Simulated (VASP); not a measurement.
K2F, 6 atoms in the cell. The structure is cubic, space group Fd-3m (No. 227). The conventional cell has a = 10.172 Å, b = 10.172 Å, c = 10.172 Å, α = 90.00°, β = 90.00°, γ = 90.00°. Within 4.7 Å of K (site symmetry -3m) lie 6 K at 3.60 Å and 6 F at 4.22 Å. F (site symmetry -43m) has 12 K at 4.22 Å and 4 F at 4.40 Å within 5.5 Å. The cell was generated, and may not be a known phase.

* Program: VASP 6.6.1
* Task: relaxation of cell and atoms
* Functional: PBE
* Potentials or basis: VASP PAW PBE potentials, release 64 (K_sv, F)
* Cutoff: 600 eV
* k mesh: 6 × 6 × 6
* Occupations: gaussian, width 0.1 eV
* Spin: no spin polarisation
* Dipole correction: no
* Further INCAR settings: ALGO = Normal; EDIFF = 1e-07; IBRION = 2; EDIFFG = -0.01; NSW = 100; ISIF = 3

Potentials or basis: VASP PAW PBE potentials, release 64 (K_sv, F).

Command:

```bash
$ cat potpaw_PBE.64/K_sv/POTCAR potpaw_PBE.64/F/POTCAR > POTCAR
$ mpirun -np 1 vasp_std > vasp.out
```

Hardware: 1 thread of Intel(R) Xeon(R) 6975P-C (Granite Rapids), with other jobs on the host.

Question: Estimate the wall time of this run.

Answer: Wall time 5.7 min on 1 thread of Intel(R) Xeon(R) 6975P-C (Granite Rapids), with other jobs on the host, peak memory 0.59 GiB. Counts: scf iterations 52, k points 16, ion steps 4.
